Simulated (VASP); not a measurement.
A run of VASP 6.6.1 is set up as follows.

The input INCAR:

```
PREC = Accurate
ENCUT = 500
EDIFF = 1E-6
ISMEAR = 0
SIGMA = 0.15
LREAL = F
LASPH = T
NELM = 200
ALGO = Normal
ISIF = 2
LWAVE = F
LCHARG = T
GGA = PE
LELF = T
LVHAR = T
NBANDS = 33
GGA_COMPAT = F
LMAXMIX = 6
```

File KPOINTS:

```
Automatic mesh
0
Gamma
  2 3 2
```

File POSCAR:

```
KPrI4
1.0
    7.4401107149      0.0000000000      0.1412868814
    0.0000000000      4.7133119534      0.0000000000
    0.1394556008      0.0000000000      8.3609560645
K Pr I
1 1 4
Direct
    0.0000000000      0.0000000000      0.0000000000
    0.5000000000      0.5000000000      0.5000000000
    0.2879289648      0.5000000000      0.8253844931
    0.7120710352      0.5000000000      0.1746155069
    0.7492563955      0.0000000000      0.6239054319
    0.2507436045      0.0000000000      0.3760945681
```

Potentials or basis: VASP PAW PBE potentials, release 64 (K_sv, Pr_3, I), 4f in core.

The run is started by

```bash
$ cat potpaw_PBE.64/K_sv/POTCAR potpaw_PBE.64/Pr_3/POTCAR potpaw_PBE.64/I/POTCAR > POTCAR
$ mpirun -np 1 vasp_std > vasp.out
```

(1) What does it give for the largest force?

(2) What does it give for the pressure?

Answers

(1) 0.034 eV/Å.

(2) 0.3 GPa.

Caveat: the k points lie up to 0.44 Å⁻¹ apart.

The PBE single point behind this (6 atoms in its input) took 56 s of wall time on one MPI rank of Intel Xeon 6975P-C (Granite Rapids). The host was shared with other jobs.
